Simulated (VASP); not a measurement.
Be3Mo: single point with PBE

The system is Be3Mo.

```
CELL_PARAMETERS angstrom
0.00000 2.77660 2.77660
2.77660 0.00000 2.77660
2.77660 2.77660 0.00000
ATOMIC_POSITIONS crystal
Be 0.50000 0.50000 0.50000
Be 0.25000 0.25000 0.25000
Be 0.75000 0.75000 0.75000
Mo 0.00000 0.00000 0.00000
```

```
Program                : VASP 6.6.1
Task                   : single point
Functional             : PBE
Potentials or basis    : VASP PAW PBE potentials, release 64 (Be, Mo_sv)
Cutoff                 : 600 eV
k mesh                 : 6 × 6 × 6
Occupations            : gaussian, width 0.1 eV
Spin                   : no spin polarisation
Dipole correction      : no
Further INCAR settings : ALGO = Normal; EDIFF = 1e-06; NBANDS = 18
```

```yaml
Pressure: -7.0 GPa
Band_gap_on_the_k_mesh: zero (bands 10 and 11 overlap by 0.22 eV)
```

Levels at points of the mesh, in eV from the Fermi level:
| k point | band 6 | band 7 | band 8 | band 9 | band 10 | band 11 | band 12 | band 13 | band 14 | band 15 |
| --- | --- | --- | --- | --- | --- | --- | --- | --- | --- | --- |
| (0.00, 0.00, 0.00) | -3.20 | -3.20 | -3.20 | -0.51 | -0.51 | 2.17 | 2.17 | 2.17 | 5.51 | 7.67 |
| (0.50, 0.00, 0.00) | -5.79 | -3.35 | -3.35 | -0.07 | -0.07 | 0.13 | 2.37 | 2.37 | 3.85 | 6.12 |
| (0.50, 0.50, 0.00) | -4.59 | -3.82 | -2.10 | -2.10 | -0.09 | -0.09 | 0.38 | 0.68 | 5.92 | 8.17 |

It took 8.1 s on 1 thread of Intel Xeon 8481C, on a shared host, peak memory 0.18 GiB.

Caveat: the cell stands under tension.
